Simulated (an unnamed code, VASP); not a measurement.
**Na2S in VASP and in the unnamed code**

```xyz
3
Lattice="0.0000 3.2554 3.2554 3.2554 0.0000 3.2554 3.2554 3.2554 0.0000" Properties=species:S:1:pos:R:3 pbc="T T T"
Na    1.6277    1.6277    1.6277
Na    4.8831    4.8831    4.8831
S     0.0000    0.0000    0.0000
```

Alike in both runs: task single point; functional r2SCAN0; k mesh 6 × 6 × 6; no spin polarisation.

|  | VASP | unnamed code |
| --- | --- | --- |
| version | VASP 6.6.1 | unnamed code |
| potentials or method | VASP PAW PBE potentials, release 64 (Na_pv, S) | plane waves, PAW |
| plane-wave cutoff (eV) | 440 | 500 |
| occupations | gaussian, width 0.01 eV | fixed |
| valence electrons in the cell | 20 | 24 |

```tsv
	VASP	unnamed code	unnamed code less VASP
gap on the k mesh at the Fermi level (eV)	4.52	4.50	-0.022
pressure (GPa)	-0.4	-0.3	+0.14
```

VASP's potentials were made for PBE, not for r2SCAN0. VASP's potentials hold 20 valence electrons a cell and the unnamed code's 24, so a difference there can come from the potentials and not from the codes. The unnamed code's warnings: stress exchange threshold loose, stress scf threshold loose.

How long it took:

|  | VASP | unnamed code |
| --- | --- | --- |
| wall time | not given | 67 s |
| run on | 1 core | 2 threads |
| processor | Intel Xeon Platinum 8488C (Sapphire Rapids) | not recorded |
| launch command | `mpirun -np 1 vasp_std > vasp.out` | `dft run input.yaml --threads 2 --pin off --max-ram 2211MiB --backend cpu --events-out ev --progress --plain --runs-dir out` |

Each run was timed once on a host shared with other jobs, which can slow it. A run may also have computed things that aren't shown. The unnamed code was a development build.
